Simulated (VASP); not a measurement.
# Ta4Ti (Pm-3m) in VASP: further runs

Ta4Ti is run at these levels: PBE; tasks: single point, relaxation of cell and atoms.

Everything below comes from runs of VASP 6.6.1. Logs are shortened: lines on timing, memory, paths and dates and some standing lists are left out, and cuts for length are marked.

### 1 The cell of the first run

It takes space group Pm-3m (No. 221, cubic). The conventional cell has a = 4.652 Å, b = 4.652 Å, c = 4.652 Å, α = 90.00°, β = 90.00°, γ = 90.00°. Ti (site symmetry m-3m) has 6 Ta at 2.33 Å within 3.1 Å. Ta (site symmetry m-3m) has 12 Ta at 3.29 Å and 8 Ti at 4.03 Å within 4.3 Å. Ta (site symmetry 4/mmm) has 2 Ti at 2.33 Å within 3.1 Å.

The cell was generated, and may not be a known phase.

### 2 Single point, PBE

INCAR

```
ALGO = Fast
EDIFF = 1E-6
ENCUT = 520
GGA = PE
ISIF = 2
ISMEAR = 0
LASPH = T
LCHARG = F
LREAL = F
LWAVE = F
NBANDS = 36
NELM = 100
PREC = Accurate
SIGMA = 0.1
```

KPOINTS

```
k-points
0
Gamma
  8 8 8
```

POSCAR

```
Ta4Ti
1.0
    4.6515100351      0.0000000000      0.0000000000
    0.0000000000      4.6515100351      0.0000000000
    0.0000000000      0.0000000000      4.6515100351
Ti Ta
1 4
Direct
    0.5000000000      0.5000000000      0.5000000000
    0.0000000000      0.0000000000      0.0000000000
    0.5000000000      0.5000000000      0.0000000000
    0.5000000000      0.0000000000      0.5000000000
    0.0000000000      0.5000000000      0.5000000000
```

Potentials or basis: VASP PAW PBE potentials, release 64 (Ti_sv, Ta_pv).

On the command line:

```sh
> cat potpaw_PBE.64/Ti_sv/POTCAR potpaw_PBE.64/Ta_pv/POTCAR > POTCAR
> mpirun -np 1 vasp_std > vasp.out
```

OUTCAR:

```text
EDIFF = 1E-6
   ENCUT = 520
   GGA = PE
   ISIF = 2
   ISMEAR = 0
   LASPH = T
   LREAL = F
   NELM = 100
   PREC = Accurate

 ion  position               nearest neighbor table
   1  0.500  0.500  0.500-   3 2.33   4 2.33   5 2.33   3 2.33   4 2.33   5 2.33
   2  0.000  0.000  0.000-   3 3.29   4 3.29   5 3.29   4 3.29   5 3.29   3 3.29   5 3.29   5 3.29
                             3 3.29   4 3.29   4 3.29   3 3.29
   3  0.500  0.500  0.000-   1 2.33   1 2.33   4 3.29   5 3.29   2 3.29   4 3.29   5 3.29   2 3.29
                             4 3.29   4 3.29   2 3.29   5 3.29   5 3.29   2 3.29
   4  0.500  0.000  0.500-   1 2.33   1 2.33   3 3.29   5 3.29   2 3.29   3 3.29   2 3.29   3 3.29
                             5 3.29   3 3.29   2 3.29   5 3.29   2 3.29   5 3.29
   5  0.000  0.500  0.500-   1 2.33   1 2.33   3 3.29   4 3.29   2 3.29   3 3.29   2 3.29   4 3.29
                             2 3.29   2 3.29   3 3.29   4 3.29   3 3.29   4 3.29

  LATTYP: Found a simple cubic cell.
 ALAT       =     4.6515100351

  Lattice vectors:

 A1 = (   4.6515100351,   0.0000000000,   0.0000000000)
 A2 = (   0.0000000000,   4.6515100351,   0.0000000000)
 A3 = (   0.0000000000,   0.0000000000,   4.6515100351)

Analysis of symmetry for initial positions (statically):
=====================================================================
 Subroutine PRICEL returns:
 Original cell was already a primitive cell.

 Routine SETGRP: Setting up the symmetry group for a
 simple cubic supercell.

 Subroutine GETGRP returns: Found 48 space group operations
 (whereof 48 operations were pure point group operations)
 out of a pool of 48 trial point group operations.

The static configuration has the point symmetry O_h .

Analysis of symmetry for dynamics (positions and initial velocities):
=====================================================================
 Subroutine PRICEL returns:
 Original cell was already a primitive cell.

 Routine SETGRP: Setting up the symmetry group for a
 simple cubic supercell.

 Subroutine GETGRP returns: Found 48 space group operations
 (whereof 48 operations were pure point group operations)
 out of a pool of 48 trial point group operations.

The dynamic configuration has the point symmetry O_h .

 Subroutine INISYM returns: Found 48 space group operations
 (whereof 48 operations are pure point group operations),
 and found     1 'primitive' translations

----------------------------------------------------------------------------------------

                                     Primitive cell

  volume of cell :     100.6426

  direct lattice vectors                    reciprocal lattice vectors
     4.651510035  0.000000000  0.000000000     0.214983950  0.000000000  0.000000000
     0.000000000  4.651510035  0.000000000     0.000000000  0.214983950  0.000000000
     0.000000000  0.000000000  4.651510035     0.000000000  0.000000000  0.214983950

  length of vectors
     4.651510035  4.651510035  4.651510035     0.214983950  0.214983950  0.214983950

  position of ions in fractional coordinates (direct lattice)
     0.500000000  0.500000000  0.500000000
     0.000000000  0.000000000  0.000000000
     0.500000000  0.500000000  0.000000000
     0.500000000  0.000000000  0.500000000
     0.000000000  0.500000000  0.500000000

  ion indices of the primitive-cell ions
   primitive index   ion index
                 1           1
                 2           2
                 3           3
                 4           4
                 5           5

----------------------------------------------------------------------------------------

 KPOINTS: k-points

Automatic generation of k-mesh.
 Grid dimensions read from file:
 generate k-points for:    8    8    8

 Generating k-lattice:

  Cartesian coordinates                     Fractional coordinates (reciprocal lattice)
     0.026872994  0.000000000  0.000000000     0.125000000  0.000000000  0.000000000
     0.000000000  0.026872994  0.000000000     0.000000000  0.125000000  0.000000000
     0.000000000  0.000000000  0.026872994     0.000000000  0.000000000  0.125000000

  Length of vectors
     0.026872994  0.026872994  0.026872994

  Shift w.r.t. Gamma in fractional coordinates (k-lattice)
     0.000000000  0.000000000  0.000000000

 Subroutine IBZKPT returns following result:
 ===========================================

 Found     35 irreducible k-points:

 Following reciprocal coordinates:
            Coordinates               Weight
  0.000000  0.000000  0.000000      1.000000
  0.125000  0.000000  0.000000      6.000000
  0.250000  0.000000  0.000000      6.000000
  0.375000  0.000000  0.000000      6.000000
  0.500000  0.000000  0.000000      3.000000
  0.125000  0.125000  0.000000     12.000000
[... 16 lines left out ...]
  0.375000  0.375000  0.125000     24.000000
  0.500000  0.375000  0.125000     24.000000
 [... further k-points ...]
   k-points           NKPTS =     35   k-points in BZ     NKDIM =     35   number of bands    NBANDS=     36
   number of dos      NEDOS =    301   number of ions     NIONS =      5
   total plane-waves  NPLWV =  46656
   dimension x,y,z NGX =    36 NGY =   36 NGZ =   36
   dimension x,y,z NGXF=    72 NGYF=   72 NGZF=   72
   ions per type =               1   4
   NGX,Y,Z   is equivalent  to a cutoff of  12.87, 12.87, 12.87 a.u.
   NGXF,Y,Z  is equivalent  to a cutoff of  25.73, 25.73, 25.73 a.u.
 SYSTEM =  unknown system
   PREC   = accura    normal or accurate (medium, high low for compatibility)
   ISTART =      0    job   : 0-new  1-cont  2-samecut
   ICHARG =      2    charge: 1-file 2-atom 10-const
   ISPIN  =      1    spin polarized calculation?
   LNONCOLLINEAR =      F non collinear calculations
   LSORBIT =      F    spin-orbit coupling
   LASPH  =      T    aspherical Exc in radial PAW
   ENCUT  =  520.0 eV  38.22 Ry    6.18 a.u.   8.65  8.65  8.65*2*pi/ulx,y,z
   NELM   =    100;   NELMIN=  2; NELMDL= -5     # of ELM steps
   EDIFF  = 0.1E-05   stopping-criterion for ELM
   LREAL  =      F    real-space projection
   EDIFFG = 0.1E-04   stopping-criterion for IOM
   NSW    =      0    number of steps for IOM
   IBRION =     -1    ionic relax: 0-MD 1-quasi-New 2-CG
   NFREE  =      0    steps in history (QN), initial steepest desc. (CG)
   ISIF   =      2    stress and relaxation
   ISYM   =      2    0-nonsym 1-usesym 2-fastsym
   POTIM  = 0.5000    time-step for ionic-motion
   TEBEG  =    0.0;   TEEND  =   0.0 temperature during run
   PSTRESS=    0.0 pullay stress
   NELECT =      56.0000    total number of electrons
   NUPDOWN=      -1.0000    fix difference up-down
   EMIN   =  10.00;   EMAX   =-10.00  energy-range for DOS
   EFERMI =   0.00;   METHOD = LEGACY
   ISMEAR =     0;   SIGMA  =   0.10  broadening in eV -4-tet -1-fermi 0-gaus
   EFERMI_NEDOS =   21; number of points for ismear=-14 and -15
   IALGO  =     68    algorithm
   IMIX   =      4    mixing-type and parameters
     AMIX     =   0.40;   BMIX     =  1.00
     AMIX_MAG =   1.60;   BMIX_MAG =  1.00
  volume/ion in A,a.u.               =      20.13       135.83
  Fermi-wavevector in a.u.,A,eV,Ry     =   1.346512  2.544539 24.668647  1.813094
  Thomas-Fermi vector in A             =   2.474338
   LORBIT       =      0    0 simple, 1 ext, 2 COOP (PROOUT), +10 PAW based schemes
   GGA     = PE    functional components
   LHFCALC =     F    Hartree Fock is set to
   AEXX    =    0.0000 exact exchange contribution
   IVDW    =     0    specifies the selected vdW correction
   LEPSILON=     F    determine dielectric tensor
   LRPA    =     F    only Hartree local field effects (RPA)
 non-spin polarized calculation
 RMM-DIIS sequential band-by-band and
 Gauss-broadening in eV      SIGMA  =   0.10
  energy-cutoff  :      520.00
  volume of cell :      100.64
 maximum number of plane-waves:      2800
 NGX is ok and might be reduce to    36

 number of electron      56.0000012 magnetization

 Free energy of the ion-electron system (eV)
  ---------------------------------------------------
  ext. energy  EPLUGINS =         0.00000000
  ---------------------------------------------------
  free energy    TOTEN  =       -47.96981027 eV

  energy without entropy =      -47.93505715  energy(sigma->0) =      -47.95243371

 E-fermi :   5.1752     XC(G=0): -11.6898

 val. band max:        5.1655626631   @ k =   0.5000   0.5000   0.3750
 cond. band min:       5.1884408943   @ k =   0.5000   0.2500   0.0000
 fundamental gap:      0.0228782312
 Fermi energy:         5.1751578785

 k-point     1 :       0.0000    0.0000    0.0000
  band No.  band energies     occupation
      1     -50.1252      2.00000
      2     -29.9877      2.00000
      3     -29.9877      2.00000
      4     -29.9877      2.00000
      5     -29.7861      2.00000
      6     -29.7861      2.00000
[... 28 lines left out ...]
     35       9.4276      0.00000
     36       9.4357      0.00000

 k-point     2 :       0.1250    0.0000    0.0000
  band No.  band energies     occupation
      1     -50.1268      2.00000
      2     -29.9821      2.00000
      3     -29.9821      2.00000
      4     -29.9182      2.00000
      5     -29.7867      2.00000
      6     -29.7867      2.00000
[... 28 lines left out ...]
     35       9.1063      0.00000
     36      10.8296      0.00000

 k-point     3 :       0.2500    0.0000    0.0000
  band No.  band energies     occupation
      1     -50.1305      2.00000
      2     -29.9679      2.00000
      3     -29.9679      2.00000
      4     -29.8093      2.00000
      5     -29.7887      2.00000
      6     -29.7887      2.00000
[... 28 lines left out ...]
     35       8.2681      0.00000
     36       8.3534      0.00000
[... 742 lines left out ...]
 k-point    23 :       0.3750    0.3750    0.1250
  band No.  band energies     occupation
      1     -50.1447      2.00000
      2     -29.8526      2.00000
      3     -29.8045      2.00000
      4     -29.7986      2.00000
      5     -29.7876      2.00000
      6     -29.4653      2.00000
[... 28 lines left out ...]
     35       7.7414      0.00000
     36       7.9471      0.00000

 k-point    24 :       0.5000    0.3750    0.1250
  band No.  band energies     occupation
      1     -50.1462      2.00000
      2     -29.8471      2.00000
      3     -29.8032      2.00000
      4     -29.8017      2.00000
      5     -29.7886      2.00000
      6     -29.4346      2.00000
[... 28 lines left out ...]
     35       7.4176      0.00000
     36       7.4574      0.00000

 [... further k-points ...]

------------------------ aborting loop because EDIFF is reached ----------------------------------------

  FORCE on cell =-STRESS in cart. coord.  units (eV):
  Direction    XX          YY          ZZ          XY          YZ          ZX
  --------------------------------------------------------------------------------------
  -------------------------------------------------------------------------------------
  Total        0.1277004      0.1277004      0.1277004      0.0000000      0.0000000     -0.0000000
  in kB        2.0329224      2.0329224      2.0329224      0.0000000      0.0000000     -0.0000000
  external PRESSURE =       2.0329224 kB  Pullay stress =       0.0000000 kB

 VOLUME and BASIS-vectors are now :
 -----------------------------------------------------------------------------
  energy-cutoff  :      520.00
  volume of cell :      100.64
      direct lattice vectors                 reciprocal lattice vectors
     4.651510035  0.000000000  0.000000000     0.214983950  0.000000000  0.000000000
     0.000000000  4.651510035  0.000000000     0.000000000  0.214983950  0.000000000
     0.000000000  0.000000000  4.651510035     0.000000000  0.000000000  0.214983950

 POSITION                                       TOTAL-FORCE (eV/Angst)
 -----------------------------------------------------------------------------------
      2.32576      2.32576      2.32576         0.000000      0.000000      0.000000
      0.00000      0.00000      0.00000         0.000000      0.000000      0.000000
      2.32576      2.32576      0.00000         0.000000      0.000000      0.000000
      2.32576      0.00000      2.32576         0.000000      0.000000      0.000000
      0.00000      2.32576      2.32576         0.000000      0.000000      0.000000
 -----------------------------------------------------------------------------------
    total drift:                                0.000000      0.000000      0.000000

  FREE ENERGIE OF THE ION-ELECTRON SYSTEM (eV)
  ---------------------------------------------------
  free  energy   TOTEN  =       -47.9698102689 eV

  energy  without entropy=      -47.9350571547  energy(sigma->0) =      -47.95243371
```

Wall time 14 min (1 thread of Intel Xeon 8259CL, shared host); peak memory 0.28 GiB.

Results:

```yaml
Free_energy: -47.9698 eV
Pressure: 0.2 GPa
Band_gap_on_the_k_mesh: zero (bands 28 and 29 overlap by 0.50 eV)
```

Levels at points of the mesh, in eV from the Fermi level:
| k point | band 26 | band 27 | band 28 | band 29 | band 30 | band 31 |
| --- | --- | --- | --- | --- | --- | --- |
| (0.00, 0.00, 0.00) | -0.41 | -0.41 | -0.41 | 1.51 | 1.51 | 1.51 |
| (0.50, 0.00, 0.00) | -1.13 | -1.13 | -0.08 | 0.59 | 1.09 | 1.09 |
| (0.50, 0.50, 0.00) | -0.59 | -0.52 | -0.52 | 1.03 | 1.06 | 1.09 |
| (0.50, 0.50, 0.50) | 0.08 | 0.22 | 0.22 | 0.48 | 0.48 | 0.48 |

Caveat: spin-orbit coupling is left out, which moves the levels of the heavy elements.

### 3 Relaxation of cell and atoms, PBE

This run uses another cell than the first one, of 16.52 Å³/atom.

INCAR

```
PREC = Accurate
ENCUT = 600
EDIFF = 1E-6
ISMEAR = 0
SIGMA = 0.1
LREAL = False
LASPH = True
NELM = 100
ALGO = Fast
ISIF = 3
LWAVE = False
LCHARG = False
GGA = PE
IBRION = 2
NSW = 90
EDIFFG = -0.04
```

KPOINTS

```
regular mesh
0
Gamma
  4 4 4
```

Edit POSCAR of step 2 so:

```diff
@@ -2,5 +2,5 @@
 1.0
-    4.6515100351      0.0000000000      0.0000000000
-    0.0000000000      4.6515100351      0.0000000000
-    0.0000000000      0.0000000000      4.6515100351
+    4.3548986200      0.0000000000      0.0000000000
+    0.0000000000      4.3548986200      0.0000000000
+    0.0000000000      0.0000000000      4.3548986200
 Ti Ta
```

Potentials or basis: VASP PAW PBE potentials, release 64 (Ti_sv, Ta_pv).

On the command line:

```sh
> cat potpaw_PBE.64/Ti_sv/POTCAR potpaw_PBE.64/Ta_pv/POTCAR > POTCAR
> mpirun -np 1 vasp_std > vasp.out
```

Wall time 30 min (1 thread of Intel Xeon 8259CL, shared host); peak memory 0.23 GiB.

The run converged. Its results:

```
Free energy                           : -48.0573 eV
Relaxed volume                        : 20.24 Å³/atom
Relaxed cell                          : a = 4.660 Å, b = 4.660 Å, c = 4.660 Å, α = 90.00°, β = 90.00°, γ = 90.00°
Space group after relaxing (to 0.1 Å) : Pm-3m (No. 221)
Pressure after relaxing               : 0.2 GPa
Band gap on the k mesh                : zero (bands 28 and 29 overlap by 0.43 eV)
```

Final structure:
```cif
data_structure
_symmetry_space_group_name_H-M 'P 1'
_symmetry_Int_Tables_number 1
_cell_length_a 4.6599
_cell_length_b 4.6599
_cell_length_c 4.6599
_cell_angle_alpha 90.000
_cell_angle_beta 90.000
_cell_angle_gamma 90.000
_cell_volume 101.19
loop_
_atom_site_label
_atom_site_type_symbol
_atom_site_fract_x
_atom_site_fract_y
_atom_site_fract_z
_atom_site_occupancy
Ti1 Ti 0.50000 0.50000 0.50000 1
Ta1 Ta 0.00000 0.00000 0.00000 1
Ta2 Ta 0.50000 0.50000 0.00000 1
Ta3 Ta 0.50000 0.00000 0.50000 1
Ta4 Ta 0.00000 0.50000 0.50000 1
```

Levels at points of the mesh, in eV from the Fermi level:
```csv
k point,band 24,band 25,band 26,band 27,band 28,band 29,band 30,band 31,band 32,band 33
"(0.00, 0.00, 0.00)",-1.88,-1.88,-0.33,-0.33,-0.33,1.59,1.59,1.59,3.04,3.04
"(0.50, 0.00, 0.00)",-1.70,-1.15,-1.03,-1.03,0.03,0.66,1.19,1.19,1.56,1.58
"(0.50, 0.50, 0.00)",-0.93,-0.83,-0.53,-0.41,-0.41,1.14,1.14,1.14,1.21,1.89
"(0.50, 0.50, 0.50)",0.19,0.19,0.19,0.28,0.28,0.59,0.59,0.59,1.11,2.45
```

Caveat: the k points lie up to 0.34 Å⁻¹ apart in the final cell; the volume moved by over 15 % at a fixed basis, so the end points are rough; spin-orbit coupling is left out, which moves the levels of the heavy elements.

### 4 Relaxation of cell and atoms, PBE

This run uses another cell than the first one, of 20.26 Å³/atom.

Edit INCAR of step 3 so:

```diff
@@ -7,3 +7,3 @@
 LASPH = True
-NELM = 100
+NELM = 80
 ALGO = Fast
@@ -14,3 +14,3 @@
 IBRION = 2
-NSW = 90
-EDIFFG = -0.04
+NSW = 100
+EDIFFG = -0.01
```

KPOINTS

```
regular mesh
0
Gamma
  8 8 8
```

Edit POSCAR of step 3 so:

```diff
@@ -2,5 +2,5 @@
 1.0
-    4.3548986200      0.0000000000      0.0000000000
-    0.0000000000      4.3548986200      0.0000000000
-    0.0000000000      0.0000000000      4.3548986200
+    4.6617377043      0.0000000000      0.0000000000
+    0.0000000000      4.6617377043      0.0000000000
+    0.0000000000      0.0000000000      4.6617377043
 Ti Ta
```

On the command line:

```sh
> cat potpaw_PBE.64/Ti_sv/POTCAR potpaw_PBE.64/Ta_pv/POTCAR > POTCAR
> mpirun -np 1 vasp_std > vasp.out
```

Run time: 35 min. Hardware: 1 thread of Intel Xeon 8259CL, shared host; peak memory 0.34 GiB.

Results (log left out):

```
Free energy                           : -47.9705 eV
Relaxed volume                        : 20.17 Å³/atom
Relaxed cell                          : a = 4.654 Å, b = 4.654 Å, c = 4.654 Å, α = 90.00°, β = 90.00°, γ = 90.00°
Space group after relaxing (to 0.1 Å) : Pm-3m (No. 221)
Energy gained by relaxing             : 0.2 meV/atom
Ionic steps                           : 3
Pressure after relaxing               : 0.0 GPa
Band gap on the k mesh                : zero (bands 28 and 29 overlap by 0.50 eV)
```

The path:
| step | energy change (eV) | largest force (eV/Å) | pressure (GPa) | volume (Å³) |
| --- | --- | --- | --- | --- |
| 1 | 0.0000 | 0.0000 | -0.60 | 101.31 |
| 2 | 0.0007 | 0.0000 | 0.82 | 100.20 |
| 3 | -0.0009 | 0.0000 | 0.03 | 100.83 |

Final structure:
```
CELL_PARAMETERS angstrom
4.65443 0.00000 0.00000
0.00000 4.65443 0.00000
0.00000 0.00000 4.65443
ATOMIC_POSITIONS crystal
Ti 0.50000 0.50000 0.50000
Ta 0.00000 0.00000 0.00000
Ta 0.50000 0.50000 0.00000
Ta 0.50000 0.00000 0.50000
Ta 0.00000 0.50000 0.50000
```

Levels at points of the mesh, in eV from the Fermi level:
| k point | band 24 | band 25 | band 26 | band 27 | band 28 | band 29 | band 30 | band 31 | band 32 | band 33 |
| --- | --- | --- | --- | --- | --- | --- | --- | --- | --- | --- |
| (0.00, 0.00, 0.00) | -2.08 | -2.08 | -0.41 | -0.41 | -0.41 | 1.50 | 1.50 | 1.50 | 2.99 | 2.99 |
| (0.50, 0.00, 0.00) | -1.84 | -1.22 | -1.13 | -1.13 | -0.08 | 0.59 | 1.09 | 1.09 | 1.44 | 1.49 |
| (0.50, 0.50, 0.00) | -1.07 | -0.91 | -0.59 | -0.52 | -0.52 | 1.02 | 1.06 | 1.12 | 1.54 | 1.69 |
| (0.50, 0.50, 0.50) | 0.09 | 0.09 | 0.09 | 0.23 | 0.23 | 0.48 | 0.48 | 0.48 | 0.99 | 2.23 |

Caveat: spin-orbit coupling is left out, which moves the levels of the heavy elements.

### 5 The runs side by side

```csv
task,cell,k mesh,cutoff (eV),gap on the mesh (eV),pressure (GPa),relaxed volume (Å³/atom)
single point,"a = 4.652 Å, 5 atoms",8 × 8 × 8,520,none,0.2,-
relaxation of cell and atoms,"relaxed from a = 4.355 Å, 5 atoms",4 × 4 × 4,600,none,0.2,20.24
relaxation of cell and atoms,"relaxed from a = 4.662 Å, 5 atoms",8 × 8 × 8,600,none,0.0,20.17
```

Alike in all rows: level PBE; potentials or basis VASP PAW PBE potentials, release 64 (Ti_sv, Ta_pv); no spin polarisation; smearing gaussian 0.1 eV.

Caveats: some runs use coarse meshes; spin-orbit coupling is left out, which moves the levels of the heavy elements; the volume moved by over 15 % at a fixed basis, so the end points are rough (at least some runs).

Absolute energies hang on the potentials; compare differences alone.

The gap in the log of VASP goes by the Fermi energy; the results here count the filled bands.